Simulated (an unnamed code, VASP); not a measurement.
## AlN in VASP and in the unnamed code

INCAR

```
SYSTEM = AlN
  ALGO = Normal
  EDIFF = 1E-6
  ENCUT = 520
  GGA = PE
  ISIF = 2
  ISMEAR = 0
  LASPH = .True.
  LCHARG = .True.
  LELF = .True.
  LREAL = .False.
  LVHAR = .True.
  LWAVE = .False.
  NBANDS = 26
  NELM = 80
  PREC = Accurate
  SIGMA = 0.05
```

The input KPOINTS:

```
k-points
0
Gamma
  8 6 4
  0 0 0
```

Contents of POSCAR:

```
AlN
1.0
   -1.6567491617      2.8695737234      0.0000000000
    0.0000000000      0.0000000000      4.1874629526
    4.9702474850      2.8695737234      0.0000000000
Al N
4 4
Direct
    0.5695929142      0.7500000000      0.3166185563
    0.0000000000      0.7500000000      0.6666666667
    0.0000000000      0.2500000000      0.3333333333
    0.5000000000      0.2500000000      0.8333333333
    0.5000000000      0.2500000000      0.1666666667
    0.0000000000      0.2500000000      0.6666666667
    0.0000000000      0.7500000000      0.3333333333
    0.5000000000      0.7500000000      0.8333333333
```

Input for the unnamed code:

```yaml
crystal:
  lattice:
    - [-1.6567491617, 2.8695737234, 0.0]
    - [0.0, 0.0, 4.1874629526]
    - [4.970247485, 2.8695737234, 0.0]
  atoms:
    - { symbol: Al, position: [0.5695929142, 0.75, 0.3166185563] }
    - { symbol: Al, position: [0.0, 0.75, 0.6666666667] }
    - { symbol: Al, position: [0.0, 0.25, 0.3333333333] }
    - { symbol: Al, position: [0.5, 0.25, 0.8333333333] }
    - { symbol: "N", position: [0.5, 0.25, 0.1666666667] }
    - { symbol: "N", position: [0.0, 0.25, 0.6666666667] }
    - { symbol: "N", position: [0.0, 0.75, 0.3333333333] }
    - { symbol: "N", position: [0.5, 0.75, 0.8333333333] }
basis:
  ecutwfc: 420
kpoints:
  mp_grid: { grid: [8, 6, 4] }
hamiltonian:
  xc: pbe
  pseudopotentials: { kind: paw, paw: { folder: soft_1 } }
scf:
  occupations: { method: gaussian, width: 0.05 }
output:
  forces: true
  stress: true
  eigenvalues: true
```

Alike in both runs: task single point; functional PBE; k mesh 8 × 6 × 4; occupations gaussian, width 0.05 eV; no spin polarisation.

|  | VASP | unnamed code |
| --- | --- | --- |
| version | VASP 6.6.1 | unnamed code |
| potentials or method | VASP PAW PBE potentials, release 64 (Al, N) | scalar-relativistic, plane waves, PAW |
| plane-wave cutoff (eV) | 520 | 420 |
| valence electrons in the cell | 32 | 32 |

|  | VASP | unnamed code | unnamed code less VASP |
| --- | --- | --- | --- |
| gap on the k mesh at the Fermi level (eV) | 1.80 | 1.80 | -0.002 |
| least direct gap on the mesh (eV) | 1.80 | 1.80 | -0.002 |
| pressure (GPa) | 21.0 | 21.0 | -0.01 |
| traceless stress, the component that is largest in VASP (GPa) | 29.78 | 29.64 | -0.134 |
| rms of the force components (eV/Å) | 5.932 | 5.926 | -0.0064 |

Atom by atom the forces differ by 0.010 eV/Å (rms over components).

How long it took:

- unnamed code: 13 s of wall time on 2 threads of an Arm Neoverse N1, started by `dft run input.yaml --threads 2 --pin off --max-ram 4096MiB --backend cpu --events-out ev --progress --plain --runs-dir out`.

Each time is that of a single run on a host shared with other jobs, which can slow it. A time includes anything else that the run computed. The unnamed code was a development build.
